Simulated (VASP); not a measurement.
# Sb (P6_3/mmc) in VASP: a series of runs

The runs below take Sb through electric field gradients, with PBEsol.

All numbers are computed with VASP 6.6.1; they aren't measurements. Logs are shortened: lines on timing, memory, paths and dates and some standing lists are left out, and cuts for length are marked.

### Step 1. The cell of the first run

The structure is hexagonal, space group P6_3/mmc (No. 194). Conventional cell: a = 3.369 Å, b = 3.369 Å, c = 5.223 Å, α = 90.00°, β = 90.00°, γ = 120.00°. Sb (site symmetry -6m2) has 12 Sb at 3.26 to 3.37 Å within 4.3 Å.

This isn't the form of Sb at room conditions, which is rhombohedral.

### Step 2. Electric field gradients, PBEsol (zz strain of -2 %)

INCAR

```
SYSTEM = Sb
PREC = Accurate ; ENCUT = 400
EDIFF = 1E-8 ; ISMEAR = -1
SIGMA = 0.05 ; LREAL = .FALSE.
LASPH = .TRUE. ; NELM = 120
ALGO = Normal ; ISIF = 2
LWAVE = .FALSE. ; LCHARG = .FALSE.
GGA = PS ; LEFG = .TRUE.
NBANDS = 12 ; GGA_COMPAT = .FALSE.
```

KPOINTS

```
Automatic mesh
0
G
  12 12 7
  0 0 0
```

POSCAR

```
Sb
1.0
    3.3690001795      0.0000000000      0.0000000000
   -1.6845000898      2.9176397408      0.0000000000
    0.0000000000      0.0000000000      5.2234000000
Sb
2
Direct
    0.3333333333      0.6666666667      0.2500000000
    0.6666666667      0.3333333333      0.7500000000
```

Potentials or basis: VASP PAW PBE potentials, release 64 (Sb).

Launch:

```bash
> cat potpaw_PBE.64/Sb/POTCAR > POTCAR
> mpirun -np 1 vasp_std > vasp.out
```

OUTCAR:

```text
SYSTEM = Sb
   PREC = Accurate
   ENCUT = 400
   EDIFF = 1E-8
   ISMEAR = -1
   LREAL = .FALSE.
   LASPH = .TRUE.
   NELM = 120
   ISIF = 2
   GGA = PS

 ion  position               nearest neighbor table
   1  0.333  0.667  0.250-   2 3.26   2 3.26   2 3.26   2 3.26   2 3.26   2 3.26
   2  0.667  0.333  0.750-   1 3.26   1 3.26   1 3.26   1 3.26   1 3.26   1 3.26

  LATTYP: Found a hexagonal cell.
 ALAT       =     3.3690001795
 C/A-ratio  =     1.5504303122

  Lattice vectors:

 A1 = (   3.3690001795,   0.0000000000,   0.0000000000)
 A2 = (  -1.6845000898,   2.9176397408,   0.0000000000)
 A3 = (   0.0000000000,   0.0000000000,   5.2234000000)

Analysis of symmetry for initial positions (statically):
=====================================================================
 Subroutine PRICEL returns:
 Original cell was already a primitive cell.

 Routine SETGRP: Setting up the symmetry group for a
 hexagonal supercell.

 Subroutine GETGRP returns: Found 24 space group operations
 (whereof 12 operations were pure point group operations)
 out of a pool of 24 trial point group operations.

The static configuration has the point symmetry D_3d.
 The point group associated with its full space group is D_6h.

Analysis of symmetry for dynamics (positions and initial velocities):
=====================================================================
 Subroutine PRICEL returns:
 Original cell was already a primitive cell.

 Routine SETGRP: Setting up the symmetry group for a
 hexagonal supercell.

 Subroutine GETGRP returns: Found 24 space group operations
 (whereof 12 operations were pure point group operations)
 out of a pool of 24 trial point group operations.

The dynamic configuration has the point symmetry D_3d.
 The point group associated with its full space group is D_6h.

 Subroutine INISYM returns: Found 24 space group operations
 (whereof 12 operations are pure point group operations),
 and found     1 'primitive' translations

----------------------------------------------------------------------------------------

                                     Primitive cell

  volume of cell :      51.3436

  direct lattice vectors                    reciprocal lattice vectors
     3.369000179  0.000000000  0.000000000     0.296823968  0.171371398  0.000000000
    -1.684500090  2.917639741  0.000000000     0.000000000  0.342742795  0.000000000
     0.000000000  0.000000000  5.223400000     0.000000000  0.000000000  0.191446184

  length of vectors
     3.369000179  3.369000180  5.223400000     0.342742795  0.342742795  0.191446184

  position of ions in fractional coordinates (direct lattice)
     0.333333333  0.666666667  0.250000000
     0.666666667  0.333333333  0.750000000

  ion indices of the primitive-cell ions
   primitive index   ion index
                 1           1
                 2           2

----------------------------------------------------------------------------------------

 KPOINTS: Automatic mesh

Automatic generation of k-mesh.
 Grid dimensions read from file:
 generate k-points for:   12   12    7

 Generating k-lattice:

  Cartesian coordinates                     Fractional coordinates (reciprocal lattice)
     0.024735331  0.014280950  0.000000000     0.083333333 -0.000000000  0.000000000
     0.000000000  0.028561900  0.000000000     0.000000000  0.083333333  0.000000000
     0.000000000  0.000000000  0.027349455     0.000000000  0.000000000  0.142857143

  Length of vectors
     0.028561900  0.028561900  0.027349455

  Shift w.r.t. Gamma in fractional coordinates (k-lattice)
     0.000000000  0.000000000  0.000000000

 Subroutine IBZKPT returns following result:
 ===========================================

 Found     76 irreducible k-points:

 Following reciprocal coordinates:
            Coordinates               Weight
  0.000000  0.000000  0.000000      1.000000
  0.083333 -0.000000  0.000000      6.000000
  0.166667 -0.000000  0.000000      6.000000
  0.250000  0.000000  0.000000      6.000000
  0.333333 -0.000000  0.000000      6.000000
  0.416667 -0.000000  0.000000      6.000000
[... 16 lines left out ...]
  0.250000  0.000000  0.142857     12.000000
  0.333333 -0.000000  0.142857     12.000000
 [... further k-points ...]
   k-points           NKPTS =     76   k-points in BZ     NKDIM =     76   number of bands    NBANDS=     12
   number of dos      NEDOS =    301   number of ions     NIONS =      2
   total plane-waves  NPLWV =  20736
   dimension x,y,z NGX =    24 NGY =   24 NGZ =   36
   dimension x,y,z NGXF=    48 NGYF=   48 NGZF=   72
   ions per type =               2
   NGX,Y,Z   is equivalent  to a cutoff of  11.84, 11.84, 11.46 a.u.
   NGXF,Y,Z  is equivalent  to a cutoff of  23.69, 23.69, 22.92 a.u.
 SYSTEM =  Sb
   PREC   = accura    normal or accurate (medium, high low for compatibility)
   ISTART =      0    job   : 0-new  1-cont  2-samecut
   ICHARG =      2    charge: 1-file 2-atom 10-const
   ISPIN  =      1    spin polarized calculation?
   LNONCOLLINEAR =      F non collinear calculations
   LSORBIT =      F    spin-orbit coupling
   LASPH  =      T    aspherical Exc in radial PAW
   ENCUT  =  400.0 eV  29.40 Ry    5.42 a.u.   5.49  5.49  8.52*2*pi/ulx,y,z
   NELM   =    120;   NELMIN=  2; NELMDL= -5     # of ELM steps
   EDIFF  = 0.1E-07   stopping-criterion for ELM
   LREAL  =      F    real-space projection
   EDIFFG = 0.1E-06   stopping-criterion for IOM
   NSW    =      0    number of steps for IOM
   IBRION =     -1    ionic relax: 0-MD 1-quasi-New 2-CG
   NFREE  =      0    steps in history (QN), initial steepest desc. (CG)
   ISIF   =      2    stress and relaxation
   ISYM   =      2    0-nonsym 1-usesym 2-fastsym
   POTIM  = 0.5000    time-step for ionic-motion
   TEBEG  =    0.0;   TEEND  =   0.0 temperature during run
   PSTRESS=    0.0 pullay stress
   NELECT =      10.0000    total number of electrons
   NUPDOWN=      -1.0000    fix difference up-down
   EMIN   =  10.00;   EMAX   =-10.00  energy-range for DOS
   EFERMI =   0.00;   METHOD = LEGACY
   ISMEAR =    -1;   SIGMA  =   0.05  broadening in eV -4-tet -1-fermi 0-gaus
   EFERMI_NEDOS =   21; number of points for ismear=-14 and -15
   IALGO  =     38    algorithm
   IMIX   =      4    mixing-type and parameters
     AMIX     =   0.40;   BMIX     =  1.00
     AMIX_MAG =   1.60;   BMIX_MAG =  1.00
  volume/ion in A,a.u.               =      25.67       173.24
  Fermi-wavevector in a.u.,A,eV,Ry     =   0.948956  1.793267 12.252290  0.900518
  Thomas-Fermi vector in A             =   2.077194
   LORBIT       =      0    0 simple, 1 ext, 2 COOP (PROOUT), +10 PAW based schemes
   GGA     = PS    functional components
   LHFCALC =     F    Hartree Fock is set to
   AEXX    =    0.0000 exact exchange contribution
   IVDW    =     0    specifies the selected vdW correction
   LEPSILON=     F    determine dielectric tensor
   LRPA    =     F    only Hartree local field effects (RPA)
 non-spin polarized calculation
  energy-cutoff  :      400.00
  volume of cell :       51.34
 maximum number of plane-waves:       959
 NGX is ok and might be reduce to    24

 number of electron      10.0000000 magnetization

 number of electron       9.9999997 magnetization

 Free energy of the ion-electron system (eV)
  ---------------------------------------------------
  ext. energy  EPLUGINS =         0.00000000
  ---------------------------------------------------
  free energy    TOTEN  =        -8.68118590 eV

  energy without entropy =       -8.67180025  energy(sigma->0) =       -8.67649307

 E-fermi :   9.0063     XC(G=0): -10.5382

 val. band max:        8.9992255378   @ k =   0.1667  -0.0000   0.1429
 cond. band min:       9.0460263716   @ k =   0.4167   0.0833   0.0000
 fundamental gap:      0.0468008338
 Fermi energy:         9.0063328971

 k-point     1 :       0.0000    0.0000    0.0000
  band No.  band energies     occupation
      1      -4.3196      2.00000
      2       0.2470      2.00000
      3       2.9770      2.00000
      4      12.2026      0.00000
      5      12.2026      0.00000
      6      14.1246      0.00000
      7      14.1246      0.00000
      8      15.5203      0.00000
      9      16.2613      0.00000
     10      17.7325      0.00000
     11      18.9462      0.00000
     12      18.9462      0.00000

 k-point     2 :       0.0833   -0.0000    0.0000
  band No.  band energies     occupation
      1      -4.1970      2.00000
      2       0.3505      2.00000
      3       3.1057      2.00000
      4      10.9910      0.00000
      5      11.7387      0.00000
      6      13.5188      0.00000
      7      14.3099      0.00000
      8      15.2163      0.00000
      9      16.7854      0.00000
     10      17.5226      0.00000
     11      18.9150      0.00000
     12      19.5380      0.00000

 k-point     3 :       0.1667   -0.0000    0.0000
  band No.  band energies     occupation
      1      -3.8306      2.00000
      2       0.6505      2.00000
      3       3.4886      2.00000
      4       8.8750      1.86510
      5      10.8952      0.00000
      6      12.1204      0.00000
      7      14.2360      0.00000
      8      14.2668      0.00000
      9      15.5784      0.00000
     10      18.4372      0.00000
     11      18.6777      0.00000
     12      19.4280      0.00000
[... 286 lines left out ...]
 k-point    23 :       0.2500    0.0000    0.1429
  band No.  band energies     occupation
      1      -3.1123      2.00000
      2       0.5238      2.00000
      3       4.8157      2.00000
      4       7.0055      2.00000
      5       9.9071      0.00000
      6      10.2184      0.00000
      7      12.8861      0.00000
      8      13.4933      0.00000
      9      14.6860      0.00000
     10      16.9620      0.00000
     11      18.1522      0.00000
     12      19.2684      0.00000

 k-point    24 :       0.3333   -0.0000    0.1429
  band No.  band energies     occupation
      1      -2.2889      2.00000
      2       1.0844      2.00000
      3       4.6477      2.00000
      4       6.2050      2.00000
      5       8.0752      2.00000
      6       9.6067      0.00001
      7      11.6280      0.00000
      8      13.0037      0.00000
      9      13.8631      0.00000
     10      16.3052      0.00000
     11      18.3909      0.00000
     12      18.8864      0.00000

 [... further k-points ...]

------------------------ aborting loop because EDIFF is reached ----------------------------------------

  FORCE on cell =-STRESS in cart. coord.  units (eV):
  Direction    XX          YY          ZZ          XY          YZ          ZX
  --------------------------------------------------------------------------------------
  -------------------------------------------------------------------------------------
  Total        0.4365181      0.4365181      0.3722057     -0.0000000      0.0000000      0.0000000
  in kB       13.6215593     13.6215593     11.6146889     -0.0000000      0.0000000      0.0000000
  external PRESSURE =      12.9526025 kB  Pullay stress =       0.0000000 kB

 VOLUME and BASIS-vectors are now :
 -----------------------------------------------------------------------------
  energy-cutoff  :      400.00
  volume of cell :       51.34
      direct lattice vectors                 reciprocal lattice vectors
     3.369000179  0.000000000  0.000000000     0.296823968  0.171371398  0.000000000
    -1.684500090  2.917639741  0.000000000     0.000000000  0.342742795  0.000000000
     0.000000000  0.000000000  5.223400000     0.000000000  0.000000000  0.191446184

 POSITION                                       TOTAL-FORCE (eV/Angst)
 -----------------------------------------------------------------------------------
     -0.00000      1.94509      1.30585        -0.000000      0.000000      0.000000
      1.68450      0.97255      3.91755         0.000000     -0.000000      0.000000
 -----------------------------------------------------------------------------------
    total drift:                               -0.000000      0.000000      0.000000

  FREE ENERGIE OF THE ION-ELECTRON SYSTEM (eV)
  ---------------------------------------------------
  free  energy   TOTEN  =        -8.6811859014 eV

  energy  without entropy=       -8.6718002475  energy(sigma->0) =       -8.67649307

 Electric field gradients (V/A^2)
---------------------------------------------------------------------
 ion       V_xx      V_yy      V_zz      V_xy      V_xz      V_yz
---------------------------------------------------------------------
   1      -9.431    -9.430    18.861     0.000     0.000    -0.000
   2      -9.431    -9.430    18.861     0.000    -0.000     0.000
---------------------------------------------------------------------

 Electric field gradients after diagonalization (V/A^2)
 (convention: |V_zz| > |V_xx| > |V_yy|)
----------------------------------------------------------------------
 ion       V_xx      V_yy      V_zz     asymmetry (V_yy - V_xx)/ V_zz
----------------------------------------------------------------------
   1      -9.431    -9.430    18.861       0.000
   2      -9.431    -9.430    18.861       0.000
----------------------------------------------------------------------

           NMR quadrupolar parameters

 Cq : quadrupolar parameter    Cq=e*Q*V_zz/h
 eta: asymmetry parameters     (V_yy - V_xx)/ V_zz
 Q  : nuclear electric quadrupole moment in mb (millibarn)
----------------------------------------------------------------------
 ion       Cq(MHz)       eta       Q (mb)
----------------------------------------------------------------------
   1       0.046       0.000       1.000
   2       0.046       0.000       1.000
----------------------------------------------------------------------
```

It took 21 s on 1 thread of Intel Xeon 8481C, shared host; peak memory 0.17 GiB.

What came out:

```
Free energy                             : -8.6812 eV
Pressure                                : 1.3 GPa
Band gap on the k mesh                  : zero (bands 5 and 6 overlap by 6.93 eV)
Largest electric field gradient by atom : Sb +18.9 V/Å²
```

Electric field gradients, principal values (V/Å²):
| atom | least | middle | greatest (by size) |
| --- | --- | --- | --- |
| 1 Sb | -9.430 | -9.431 | 18.861 |
| 2 Sb | -9.430 | -9.431 | 18.861 |

Caveat: the cell differs from its parent crystal (zz strain of -2 %); without QUAD_EFG the Cq values of the log hold for a quadrupole moment of 1 mb, not for the nuclei; the PAW data sets were made with another functional, which shifts forces and pressure a little; spin-orbit coupling is left out, which moves the levels of the heavy elements.

(Part 1 of 3 ends here.)

The gap in the log of VASP goes by the Fermi energy; the results here count the filled bands.